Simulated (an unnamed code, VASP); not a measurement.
# Zn2CdTe3: VASP beside the unnamed code

```
CELL_PARAMETERS angstrom
5.42001 0.00000 0.00000
0.00000 5.42001 0.00000
0.00000 0.00000 7.46853
ATOMIC_POSITIONS crystal
Zn 0.50000 0.00000 0.14670
Zn 0.00000 0.50000 0.14670
Cd 0.00000 0.00000 0.66224
Te 0.00000 0.00000 0.27343
Te 0.50000 0.00000 0.79949
Te 0.00000 0.50000 0.79949
```

Alike in both runs: task relaxation of cell and atoms; functional PBE; k mesh 8 × 8 × 6; occupations gaussian, width 0.1 eV; no spin polarisation.

|  | VASP | unnamed code |
| --- | --- | --- |
| version | VASP 6.6.1 | unnamed code |
| potentials or method | VASP PAW PBE potentials, release 64 (Zn, Cd, Te) | scalar-relativistic, plane waves, PAW |
| plane-wave cutoff (eV) | 600 | 420 |
| valence electrons in the cell | 54 | 92 |

```csv
,VASP,unnamed code,unnamed code less VASP
"gap on the k mesh at the Fermi level, each at its own relaxed structure (eV)",none,none,-
relaxed volume (Å³/atom),36.58,36.53,-0.051
relaxed length of the cell vector where the two differ most in proportion (Å),7.414,7.394,-0.0201
```

A gap of «none» marks a metal or a gap that the smearing closes. VASP's potentials hold 54 valence electrons a cell and the unnamed code's 92, so a difference there can come from the potentials and not from the codes.

Spin-orbit coupling is off throughout.

Time and hardware:

|  | VASP | unnamed code |
| --- | --- | --- |
| wall time | not given | 5.2 min |
| run on | 1 core | 1 thread |
| processor | Intel Xeon Platinum 8375C (Ice Lake) | Intel Xeon Platinum 8488C (Sapphire Rapids) |
| launch command | `mpirun -np 1 vasp_std > vasp.out` | `dft run input.yaml --threads 1 --pin off --max-ram 2560MiB --backend cpu --events-out ev --progress --plain --runs-dir out` |

Each run was timed once on a host shared with other jobs, which can slow it. The unnamed code's time covers its whole relaxation, of 6 steps. The unnamed code was a development build. These times show the scale of the cost.
